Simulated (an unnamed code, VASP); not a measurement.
Two plane-wave programs on P4C

```
CELL_PARAMETERS angstrom
-2.61139 2.61139 2.61139
2.61139 -2.61139 2.61139
2.61139 2.61139 -2.61139
ATOMIC_POSITIONS crystal
P 0.00000 0.58419 0.00000
P 0.41581 0.41581 0.41581
P 0.00000 0.00000 0.58419
P 0.58419 0.00000 0.00000
C 0.00000 0.00000 0.00000
```

Change from the starting cell: species swapped into the GeF4 type (I-43m, No. 217).

Alike in both runs: task relaxation of cell and atoms; functional PBE; k mesh 6 × 6 × 6; occupations gaussian, width 0.1 eV; no spin polarisation.

```csv
,VASP,unnamed code
version,VASP 6.6.1,unnamed code
potentials or method,"VASP PAW PBE potentials, release 64 (P, C)","scalar-relativistic, plane waves, PAW"
plane-wave cutoff (eV),600,420
valence electrons in the cell,24,24
```

|  | VASP | unnamed code | unnamed code less VASP |
| --- | --- | --- | --- |
| gap on the k mesh at the Fermi level, each at its own relaxed structure (eV) | none | none | - |
| relaxed volume (Å³/atom) | 14.17 | 14.25 | +0.073 |
| relaxed length of the cell vector where the two differ most in proportion (Å) | 4.515 | 4.523 | +0.0077 |

A gap of «none» marks a metal or a gap that the smearing closes.

Time and hardware:

- unnamed code: 5 s of wall time on 1 thread of an Intel Xeon at 2.7 GHz, started by `dft run input.yaml --threads 1 --pin off --max-ram 2560MiB --backend cpu --events-out ev --progress --plain --runs-dir out`.

Each run was timed once on a host shared with other jobs, which can slow it. The unnamed code's time covers its whole relaxation, of 2 steps. The unnamed code was a development build.
